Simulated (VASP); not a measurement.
# CmSb (Cmcm) in VASP: single point with PBE+U

Aim: the single point of CmSb with PBE+U.

Everything below comes from runs of VASP 6.6.1. Logs are shortened: lines on timing, memory, paths and dates and some standing lists are left out, and cuts for length are marked.

**1. The cell of the first run**

It takes space group Cmcm (No. 63, orthorhombic). The conventional cell has a = 4.475 Å, b = 11.824 Å, c = 4.409 Å, α = 90.00°, β = 90.00°, γ = 90.00°. Cm (site symmetry m2m) has 7 Sb at 3.28 to 3.44 Å and 10 Cm at 4.00 to 4.47 Å within 4.5 Å. Sb (site symmetry m2m) has 2 Sb at 2.67 Å and 7 Cm at 3.28 to 3.44 Å within 3.5 Å.

**2. Single point, PBE+U, collinear spin**

Contents of INCAR:

```
SYSTEM = CmSb
PREC = Accurate ; ENCUT = 520
EDIFF = 1E-7 ; ISMEAR = 0
SIGMA = 0.05 ; LREAL = .False.
LASPH = .True. ; NELM = 150
ALGO = Fast ; ISIF = 2
LWAVE = .False. ; LCHARG = .False.
ISPIN = 2 ; MAGMOM = 7 7 0 0
LORBIT = 11 ; LMAXMIX = 6
LDAU = .True. ; LDAUTYPE = 2
LDAUL = 3 -1 ; LDAUU = 4 0
LDAUJ = 0 0 ; LDAUPRINT = 1
GGA = PE ; NBANDS = 35
```

Contents of KPOINTS:

```
Automatic mesh
0
Gamma
  4 4 4
  0 0 0
```

Contents of POSCAR:

```
CmSb
1.0
    2.2372850144     -5.9121056555      0.0000000000
    2.2372850144      5.9121056555      0.0000000000
    0.0000000000      0.0000000000      4.4090635976
Cm Sb
2 2
Direct
    0.8547500000      0.1452500000      0.2500000000
    0.1452500000      0.8547500000      0.7500000000
    0.5640000000      0.4360000000      0.2500000000
    0.4360000000      0.5640000000      0.7500000000
```

Potentials or basis: VASP PAW PBE potentials, release 64 (Cm, Sb).

Launch:

```console
$ cat potpaw_PBE.64/Cm/POTCAR potpaw_PBE.64/Sb/POTCAR > POTCAR
$ mpirun -np 1 vasp_std > vasp.out
```

OUTCAR:

```text
SYSTEM = CmSb
   PREC = Accurate
   ENCUT = 520
   EDIFF = 1E-7
   ISMEAR = 0
   LREAL = .False.
   LASPH = .True.
   NELM = 150
   ISIF = 2
   ISPIN = 2
   LORBIT = 11
   GGA = PE

 ion  position               nearest neighbor table
   1  0.855  0.145  0.250-   4 3.28   4 3.28   4 3.28   4 3.28   3 3.34   3 3.34   3 3.44
   2  0.145  0.855  0.750-   3 3.28   3 3.28   3 3.28   3 3.28   4 3.34   4 3.34   4 3.44
   3  0.564  0.436  0.250-   4 2.67   4 2.67   2 3.28   2 3.28   2 3.28   2 3.28   1 3.34   1 3.34
                             1 3.44
   4  0.436  0.564  0.750-   3 2.67   3 2.67   1 3.28   1 3.28   1 3.28   1 3.28   2 3.34   2 3.34
                             2 3.44

  LATTYP: Found a base centered orthorhombic cell.
 ALAT       =     4.4745700288
 B/A-ratio  =     2.6425357598
 C/A-ratio  =     0.9853602847

  Lattice vectors:

 A1 = (   2.2372850144,  -5.9121056555,   0.0000000000)
 A2 = (   2.2372850144,   5.9121056555,   0.0000000000)
 A3 = (   0.0000000000,   0.0000000000,   4.4090635976)

Analysis of symmetry for initial positions (statically):
=====================================================================
 Subroutine PRICEL returns:
 Original cell was already a primitive cell.

 Routine SETGRP: Setting up the symmetry group for a
 base centered orthorhombic supercell.

 Subroutine GETGRP returns: Found  8 space group operations
 (whereof  4 operations were pure point group operations)
 out of a pool of  8 trial point group operations.

The static configuration has the point symmetry C_2h.
 The point group associated with its full space group is D_2h.

Analysis of symmetry for dynamics (positions and initial velocities):
=====================================================================
 Subroutine PRICEL returns:
 Original cell was already a primitive cell.

 Routine SETGRP: Setting up the symmetry group for a
 base centered orthorhombic supercell.

 Subroutine GETGRP returns: Found  8 space group operations
 (whereof  4 operations were pure point group operations)
 out of a pool of  8 trial point group operations.

The dynamic configuration has the point symmetry C_2h.
 The point group associated with its full space group is D_2h.

Analysis of structural, dynamic, and magnetic symmetry:
=====================================================================
 Subroutine PRICEL returns:
 Original cell was already a primitive cell.

 Routine SETGRP: Setting up the symmetry group for a
 base centered orthorhombic supercell.

 Subroutine GETGRP returns: Found  8 space group operations
 (whereof  4 operations were pure point group operations)
 out of a pool of  8 trial point group operations.

The overall configuration has the point symmetry C_2h.
 The point group associated with its full space group is D_2h.
[... 192 lines left out ...]
 -0.0000  0.9884  0.0000  0.0000  0.0000 -0.0000 -0.0000
  0.0000  0.0000  0.9905  0.0000 -0.0000  0.0000 -0.0000
  0.0000  0.0000  0.0000  0.9891  0.0000 -0.0002 -0.0000
 -0.0000  0.0000 -0.0000  0.0000  0.9895 -0.0000  0.0001
  0.0000 -0.0000  0.0000 -0.0002 -0.0000  0.9888 -0.0000
  0.0000 -0.0000 -0.0000 -0.0000  0.0001 -0.0000  0.9892

spin component  2

  0.0047  0.0000  0.0004  0.0000 -0.0000  0.0000 -0.0000
  0.0000  0.0059  0.0000  0.0000  0.0000  0.0000  0.0000
  0.0004  0.0000  0.0067  0.0000  0.0000 -0.0000  0.0000
  0.0000  0.0000  0.0000  0.0034  0.0000 -0.0019  0.0000
 -0.0000  0.0000  0.0000  0.0000  0.0127 -0.0000  0.0038
  0.0000  0.0000 -0.0000 -0.0019 -0.0000  0.0077  0.0000
 -0.0000  0.0000  0.0000  0.0000  0.0038  0.0000  0.0079

 occupancies and eigenvectors

  o =  0.0027  v =  0.0000  0.0000  0.0000  0.0000  0.0000  0.0000  0.0000  0.0000 -0.0000 -0.0000 -0.9335 -0.0000 -0.3585  0.0000      0.0000  0.0000  0.0000  0.0000  0.0000  0.0000  0.0000  0.0000  0.0000  0.0000  0.0000  0.0000  0.0000  0.0000
  o =  0.0046  v =  0.0000  0.0000  0.0000  0.0000  0.0000  0.0000  0.0000  0.9849 -0.0000 -0.1733  0.0000 -0.0000  0.0000  0.0000      0.0000  0.0000  0.0000  0.0000  0.0000  0.0000  0.0000  0.0000  0.0000  0.0000  0.0000  0.0000  0.0000  0.0000
  o =  0.0058  v =  0.0000  0.0000  0.0000  0.0000  0.0000  0.0000  0.0000 -0.0000  0.0000 -0.0000  0.0000 -0.4819  0.0000  0.8762      0.0000  0.0000  0.0000  0.0000  0.0000  0.0000  0.0000  0.0000  0.0000  0.0000  0.0000  0.0000  0.0000  0.0000
  o =  0.0059  v =  0.0000  0.0000  0.0000  0.0000  0.0000  0.0000  0.0000 -0.0000 -1.0000 -0.0000  0.0000 -0.0000  0.0000  0.0000      0.0000  0.0000  0.0000  0.0000  0.0000  0.0000  0.0000  0.0000  0.0000  0.0000  0.0000  0.0000  0.0000  0.0000
  o =  0.0068  v =  0.0000  0.0000  0.0000  0.0000  0.0000  0.0000  0.0000 -0.1733  0.0000 -0.9849  0.0000  0.0000 -0.0000 -0.0000      0.0000  0.0000  0.0000  0.0000  0.0000  0.0000  0.0000  0.0000  0.0000  0.0000  0.0000  0.0000  0.0000  0.0000
  o =  0.0084  v =  0.0000  0.0000  0.0000  0.0000  0.0000  0.0000  0.0000 -0.0000  0.0000 -0.0000 -0.3585  0.0000  0.9335 -0.0000      0.0000  0.0000  0.0000  0.0000  0.0000  0.0000  0.0000  0.0000  0.0000  0.0000  0.0000  0.0000  0.0000  0.0000
  o =  0.0148  v =  0.0000  0.0000  0.0000  0.0000  0.0000  0.0000  0.0000  0.0000 -0.0000 -0.0000  0.0000 -0.8762 -0.0000 -0.4819      0.0000  0.0000  0.0000  0.0000  0.0000  0.0000  0.0000  0.0000  0.0000  0.0000  0.0000  0.0000  0.0000  0.0000
  o =  0.9884  v =  0.0000  1.0000  0.0000  0.0000 -0.0000  0.0000  0.0000  0.0000  0.0000  0.0000  0.0000  0.0000  0.0000  0.0000      0.0000  0.0000  0.0000  0.0000  0.0000  0.0000  0.0000  0.0000  0.0000  0.0000  0.0000  0.0000  0.0000  0.0000
  o =  0.9887  v =  0.0000 -0.0000 -0.0000  0.4760  0.0000  0.8795 -0.0000  0.0000  0.0000  0.0000  0.0000  0.0000  0.0000  0.0000      0.0000  0.0000  0.0000  0.0000  0.0000  0.0000  0.0000  0.0000  0.0000  0.0000  0.0000  0.0000  0.0000  0.0000
  o =  0.9891  v = -0.9999 -0.0000  0.0146  0.0000 -0.0000  0.0000  0.0000  0.0000  0.0000  0.0000  0.0000  0.0000  0.0000  0.0000      0.0000  0.0000  0.0000  0.0000  0.0000  0.0000  0.0000  0.0000  0.0000  0.0000  0.0000  0.0000  0.0000  0.0000
  o =  0.9892  v =  0.0000 -0.0000  0.0000 -0.8795  0.0000  0.4760 -0.0000  0.0000  0.0000  0.0000  0.0000  0.0000  0.0000  0.0000      0.0000  0.0000  0.0000  0.0000  0.0000  0.0000  0.0000  0.0000  0.0000  0.0000  0.0000  0.0000  0.0000  0.0000
  o =  0.9892  v =  0.0000 -0.0000 -0.0000 -0.0000 -0.1696  0.0000  0.9855  0.0000  0.0000  0.0000  0.0000  0.0000  0.0000  0.0000      0.0000  0.0000  0.0000  0.0000  0.0000  0.0000  0.0000  0.0000  0.0000  0.0000  0.0000  0.0000  0.0000  0.0000
  o =  0.9895  v =  0.0000  0.0000  0.0000  0.0000  0.9855 -0.0000  0.1696  0.0000  0.0000  0.0000  0.0000  0.0000  0.0000  0.0000      0.0000  0.0000  0.0000  0.0000  0.0000  0.0000  0.0000  0.0000  0.0000  0.0000  0.0000  0.0000  0.0000  0.0000
  o =  0.9905  v =  0.0146 -0.0000  0.9999  0.0000 -0.0000  0.0000  0.0000  0.0000  0.0000  0.0000  0.0000  0.0000  0.0000  0.0000      0.0000  0.0000  0.0000  0.0000  0.0000  0.0000  0.0000  0.0000  0.0000  0.0000  0.0000  0.0000  0.0000  0.0000

 number of electron      45.9999999 magnetization      14.5869179

 Free energy of the ion-electron system (eV)
  ---------------------------------------------------
  ext. energy  EPLUGINS =         0.00000000
  ---------------------------------------------------
  free energy    TOTEN  =       -44.18105223 eV

  energy without entropy =      -44.17790857  energy(sigma->0) =      -44.17948040

 E-fermi :   9.4944     XC(G=0): -10.4493

 val. band max:        9.4835847146   @ k =   0.5000   0.5000   0.0000
 cond. band min:       9.5549450634   @ k =   0.2500   0.2500   0.2500
 fundamental gap:      0.0713603488
 Fermi energy:         9.4944188862

 spin component 1

 k-point     1 :       0.0000    0.0000    0.0000
  band No.  band energies     occupation
      1     -43.4774      1.00000
      2     -43.4685      1.00000
      3     -13.3761      1.00000
      4     -13.2505      1.00000
      5     -13.2329      1.00000
      6     -13.1679      1.00000
[... 787 lines left out ...]
     34      10.0133      0.00000
     35      11.7772      0.00000
 Fermi energy:         9.4944188862

 spin component 2

 k-point     1 :       0.0000    0.0000    0.0000
  band No.  band energies     occupation
      1     -39.6432      1.00000
      2     -39.6314      1.00000
      3     -10.6256      1.00000
      4     -10.4486      1.00000
      5     -10.4420      1.00000
      6     -10.3675      1.00000
[... 787 lines left out ...]
     34      12.6272      0.00000
     35      12.9389      0.00000

------------------------ aborting loop because EDIFF is reached ----------------------------------------

  FORCE on cell =-STRESS in cart. coord.  units (eV):
  Direction    XX          YY          ZZ          XY          YZ          ZX
  --------------------------------------------------------------------------------------
  -------------------------------------------------------------------------------------
  Total       -1.5278655      1.8510902      7.9894606      0.0000000      0.0000000      0.0000000
  in kB      -20.9872646     25.4271867    109.7458696      0.0000000      0.0000000      0.0000000
  external PRESSURE =      38.0619306 kB  Pullay stress =       0.0000000 kB

 VOLUME and BASIS-vectors are now :
 -----------------------------------------------------------------------------
  energy-cutoff  :      520.00
  volume of cell :      116.64
      direct lattice vectors                 reciprocal lattice vectors
     2.237285014 -5.912105655  0.000000000     0.223485160 -0.084572237  0.000000000
     2.237285014  5.912105655  0.000000000     0.223485160  0.084572237  0.000000000
     0.000000000  0.000000000  4.409063598     0.000000000  0.000000000  0.226805529

 POSITION                                       TOTAL-FORCE (eV/Angst)
 -----------------------------------------------------------------------------------
      2.23729     -4.19464      1.10227         0.000000      0.402641      0.000000
      2.23729      4.19464      3.30680         0.000000     -0.402641     -0.000000
      2.23729     -0.75675      1.10227         0.000000     -3.908772     -0.000000
      2.23729      0.75675      3.30680         0.000000      3.908772     -0.000000
 -----------------------------------------------------------------------------------
    total drift:                               -0.000000     -0.000000     -0.000000

  FREE ENERGIE OF THE ION-ELECTRON SYSTEM (eV)
  ---------------------------------------------------
  free  energy   TOTEN  =       -44.1810522342 eV

  energy  without entropy=      -44.1779085704  energy(sigma->0) =      -44.17948040

 total charge

# of ion       s       p       d       f       tot
--------------------------------------------------
    1        2.162   6.199   0.759   6.958  16.077
    2        2.162   6.199   0.759   6.958  16.077
    3        1.144   1.335   0.068   0.000   2.547
    4        1.144   1.335   0.068   0.000   2.547
--------------------------------------------------
tot          6.612  15.067   1.654  13.916  37.249

 magnetization (x)

# of ion       s       p       d       f       tot
--------------------------------------------------
    1        0.029  -0.107   0.210   6.862   6.995
    2        0.029  -0.107   0.210   6.862   6.995
    3       -0.002  -0.057   0.002   0.000  -0.057
    4       -0.002  -0.057   0.002   0.000  -0.057
--------------------------------------------------
tot          0.054  -0.327   0.424  13.725  13.876
```

Wall time 15 min (1 thread of Intel Xeon Platinum 8259CL at 2.50GHz (Skylake/Cascade Lake), shared host); peak memory 0.45 GiB.

Results:

```yaml
Free_energy: -44.1811 eV
Pressure: 3.8 GPa
Largest_force: 3.909 eV/Å
Net_moment: 14.59 μB per cell
Site_moments: Cm +7.00; Sb -0.06 μB
Valence_electrons_inside_the_program's_atomic_spheres: Cm 16.08; Sb 2.55
```

Forces on the atoms (eV/Å):
```
Cm   0.000  0.403  0.000
Cm   0.000 -0.403  0.000
Sb   0.000 -3.909  0.000
Sb   0.000  3.909  0.000
```

Stress tensor (GPa, compression positive):
```
-2.10  0.00  0.00
 0.00  2.54  0.00
 0.00  0.00 10.97
```

Eigenvalues of the final occupation matrices:
```csv
site,spin,trace,eigenvalues
site 1 f,1,6.92,0.99 0.99 0.99 0.99 0.99 0.99 0.99
site 1 f,2,0.05,0.00 0.00 0.01 0.01 0.01 0.01 0.01
site 2 f,1,6.92,0.99 0.99 0.99 0.99 0.99 0.99 0.99
site 2 f,2,0.05,0.00 0.00 0.01 0.01 0.01 0.01 0.01
```

Caveat: the k points lie up to 0.38 Å⁻¹ apart; the magnetic or orbital state may not be the lowest; spin-orbit coupling is left out, which moves the levels of the heavy elements; the U is typed as a test and isn't derived for this compound; forces of over 1 eV/Å act on the atoms, so gaps and moduli don't describe the material at rest.
